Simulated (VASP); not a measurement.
Wanted: the native input for a VASP 6.6.1 run.

- Task: relaxation of cell and atoms
- Functional: PBE
- Potentials or basis: VASP PAW PBE potentials, release 64 (Ca_sv, Os, C)
- Cutoff: 600 eV
- k mesh: 12 × 12 × 4
- Occupations: gaussian, width 0.1 eV
- Spin: no spin polarisation
- Dipole correction: no
- Further INCAR settings: ALGO = Normal; EDIFF = 1e-06; IBRION = 2; EDIFFG = -0.01; NSW = 100; ISIF = 3

The structure of CaOsC2 lies in POSCAR:

```
CaOsC2
1.0
    3.4227170866      0.0000000000      0.0000000000
   -1.7113585433      2.9641599470      0.0000000000
    0.0000000000      0.0000000000     12.3829838351
Ca Os C
2 2 4
Direct
    0.3333333333      0.6666666667      0.3967722945
    0.6666666667      0.3333333333      0.8967722945
    0.0000000000      0.0000000000      0.1549298581
    0.0000000000      0.0000000000      0.6549298581
    0.0000000000      0.0000000000      0.0093229844
    0.3333333333      0.6666666667      0.1909657130
    0.0000000000      0.0000000000      0.5093229844
    0.6666666667      0.3333333333      0.6909657130
```

The input as run:

INCAR

```
  ALGO = Normal
  EDIFF = 1E-6
  EDIFFG = -0.01
  ENCUT = 600
  GGA = PE
  IBRION = 2
  ISIF = 3
  ISMEAR = 0
  LASPH = T
  LCHARG = F
  LREAL = F
  LWAVE = F
  NELM = 100
  NSW = 100
  PREC = Accurate
  SIGMA = 0.1
```

KPOINTS

```
k-points
0
Gamma
  12 12 4
```

Potentials or basis: VASP PAW PBE potentials, release 64 (Ca_sv, Os, C).

Run with:

```console
$ cat potpaw_PBE.64/Ca_sv/POTCAR potpaw_PBE.64/Os/POTCAR potpaw_PBE.64/C/POTCAR > POTCAR
$ mpirun -np 1 vasp_std > vasp.out
```

Results of the run:

| Item | Value |
| --- | --- |
| Relaxed volume | 15.75 Å³/atom |
| Relaxed cell | a = 3.422 Å, b = 3.422 Å, c = 12.424 Å, α = 90.00°, β = 90.00°, γ = 120.00° |
| Space group after relaxing (to 0.1 Å) | P6_3mc (No. 186) |
| Energy gained by relaxing | 1.3 meV/atom |
| Ionic steps | 9 |
| Pressure after relaxing | 0.0 GPa |
| Largest force after relaxing | 0.004 eV/Å |
| Band gap on the k mesh | zero (bands 26 and 27 overlap by 1.09 eV) |

Caveat: spin-orbit coupling is left out, which moves the levels of the heavy elements.

Run time: 12 min on 1 thread of Intel(R) Xeon(R) 6975P-C (Granite Rapids) (shared host), peak memory 0.46 GiB.
